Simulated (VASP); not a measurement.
A run of VASP 6.6.1:

INCAR

```
ALGO = Normal ; EDIFF = 1E-6
ENCUT = 500 ; GGA = PS
GGA_COMPAT = F ; ISIF = 2
ISMEAR = -1 ; LASPH = T
LCHARG = F ; LREAL = F
LWAVE = F ; NBANDS = 27
NELM = 120 ; PREC = Accurate
SIGMA = 0.02
```

File KPOINTS:

```
k-points
0
Gamma
  8 8 6
```

POSCAR

```
BaGaGeH
1.0
    4.3757982845      0.0000000000      0.0000000000
   -2.1878991422      3.7895524762      0.0000000000
    0.0000000000      0.0000000000      5.2687000000
Ba Ga Ge H
1 1 1 1
Direct
    0.3333333333      0.6666666667      0.0000000000
    0.0000000000      0.0000000000      0.5506000000
    0.6666666667      0.3333333333      0.4463000000
    0.0000000000      0.0000000000      0.8830000000
```

Potentials or basis: VASP PAW PBE potentials, release 64 (Ba_sv, Ga_d, Ge_d, H).

Command:

```bash
$ cat potpaw_PBE.64/Ba_sv/POTCAR potpaw_PBE.64/Ga_d/POTCAR potpaw_PBE.64/Ge_d/POTCAR potpaw_PBE.64/H/POTCAR > POTCAR
$ mpirun -np 1 vasp_std > vasp.out
```

Hardware: 1 thread of AMD EPYC 7R43 64-Core Processor (Zen 3), on a shared host.

**Question.** How long does it take, and how much memory?

**Answer.** It took 71 s on 1 thread of AMD EPYC 7R43 64-Core Processor (Zen 3) (shared host), peak memory 0.25 GiB. Counts: scf iterations 13, k points 50.
